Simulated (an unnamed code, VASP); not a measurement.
**Rh in VASP and in the unnamed code**

Contents of INCAR:

```
SYSTEM = Rh
PREC = Accurate
ENCUT = 600
EDIFF = 1E-6
ISMEAR = 0
SIGMA = 0.1
LREAL = .False.
LASPH = .True.
NELM = 100
ALGO = Normal
ISIF = 3
LWAVE = .False.
LCHARG = .False.
IBRION = 2
NSW = 100
EDIFFG = -0.05
```

KPOINTS

```
regular mesh
0
Gamma
  12 12 4
  0 0 0
```

Contents of POSCAR:

```
Rh
1.0
    2.7309790422      0.0000000000      0.0000000000
   -1.3654895211      2.3650972278      0.0000000000
    0.0000000000      0.0000000000      4.4284890000
Rh
2
Direct
    0.6666666700      0.3333333300      0.7500000000
    0.3333333300      0.6666666700      0.2500000000
```

Input for the unnamed code:

```yaml
crystal:
  lattice:
    - [2.7309790422, 0.0, 0.0]
    - [-1.3654895211, 2.3650972278, 0.0]
    - [0.0, 0.0, 4.428489]
  atoms:
    - { symbol: Rh, position: [0.66666667, 0.33333333, 0.75] }
    - { symbol: Rh, position: [0.33333333, 0.66666667, 0.25] }
basis:
  ecutwfc: 420
kpoints:
  mp_grid: { grid: [12, 12, 4] }
hamiltonian:
  xc: lda
scf:
  occupations: { method: gaussian, width: 0.1 }
output:
  forces: true
  stress: true
  eigenvalues: true
relax:
  adjacent_minimum: "off"
  f_tol: 0.05
  max_steps: 80
  cell: { stress_tol: 0.5 }
```

Alike in both runs: task relaxation of cell and atoms; functional LDA; k mesh 12 × 12 × 4; occupations gaussian, width 0.1 eV; no spin polarisation.

```csv
,VASP,unnamed code
version,VASP 6.6.1,unnamed code
potentials or method,"VASP PAW LDA potentials, release 64 (Rh_pv)","scalar-relativistic, plane waves, PAW"
plane-wave cutoff (eV),600,420
valence electrons in the cell,30,34
```

VASP gave:

| Property | Result |
| --- | --- |
| gap on the k mesh at the Fermi level, each at its own relaxed structure (eV) | none |
| relaxed volume (Å³/atom) | 13.28 |
| relaxed length of the cell vector where the two differ most in proportion (Å) | 4.316 |

Task: Which values does the unnamed code return?

Result: gap on the k mesh at the Fermi level, each at its own relaxed structure (eV): none; relaxed volume (Å³/atom): 13.25; relaxed length of the cell vector where the two differ most in proportion (Å): 4.309.

LDA's correlation is that of Perdew and Zunger in VASP and of Perdew and Wang (1992) in the unnamed code. A gap of «none» marks a metal or a gap that the smearing closes. VASP's potentials hold 30 valence electrons a cell and the unnamed code's 34, so a difference there can come from the potentials and not from the codes.

Run times:

- unnamed code: 4.3 s of wall time on 1 thread of an Intel Xeon 6975P-C (Granite Rapids), started by `dft run input.yaml --threads 1 --pin off --max-ram 3072MiB --backend cpu --events-out ev --progress --plain --runs-dir out`.

Each time is that of a single run on a host shared with other jobs, which can slow it. The unnamed code's time covers its whole relaxation, of 5 steps. The unnamed code was a development build.
